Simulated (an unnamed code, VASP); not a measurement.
# SiNi3: VASP beside the unnamed code

```
CELL_PARAMETERS angstrom
3.46000 0.00000 0.00000
0.00000 3.46000 0.00000
0.00000 0.00000 3.46000
ATOMIC_POSITIONS crystal
Ni 0.00000 0.50000 0.50000
Ni 0.50000 0.00000 0.50000
Ni 0.50000 0.50000 0.00000
Si 0.00000 0.00000 0.00000
```

Alike in both runs: task single point; functional PBE; dispersion D3(BJ); k mesh 6 × 6 × 6; occupations gaussian, width 0.1 eV; no spin polarisation.

|  | VASP | unnamed code |
| --- | --- | --- |
| version | VASP 6.6.1 | unnamed code |
| potentials or method | VASP PAW PBE potentials, release 64 (Ni, Si) | scalar-relativistic, plane waves, PAW |
| plane-wave cutoff (eV) | 600 | 420 |
| valence electrons in the cell | 34 | 58 |

The unnamed code gave:

| Item | Value |
| --- | --- |
| gap on the k mesh at the Fermi level (eV) | none |
| pressure (GPa) | 1.2 |

Problem. Estimate VASP's values.

Solution. gap on the k mesh at the Fermi level (eV): none; pressure (GPa): 1.0.

A gap of «none» marks a metal or a gap that the smearing closes. VASP's potentials hold 34 valence electrons a cell and the unnamed code's 58, so a difference there can come from the potentials and not from the codes.

How long it took:

|  | VASP | unnamed code |
| --- | --- | --- |
| wall time | not given | 0.58 s |
| run on | 1 core | 4 threads |
| processor | Intel Xeon 8259CL | AMD EPYC 7R43 (Zen 3) |
| launch command | `mpirun -np 1 vasp_std > vasp.out` | `dft run input.yaml --threads 4 --pin off --max-ram 10240MiB --backend cpu --events-out ev --progress --plain --runs-dir out` |

Each run was timed once on a host shared with other jobs, which can slow it. A time includes anything else that the run computed. The unnamed code was a development build. These times show the scale of the cost.
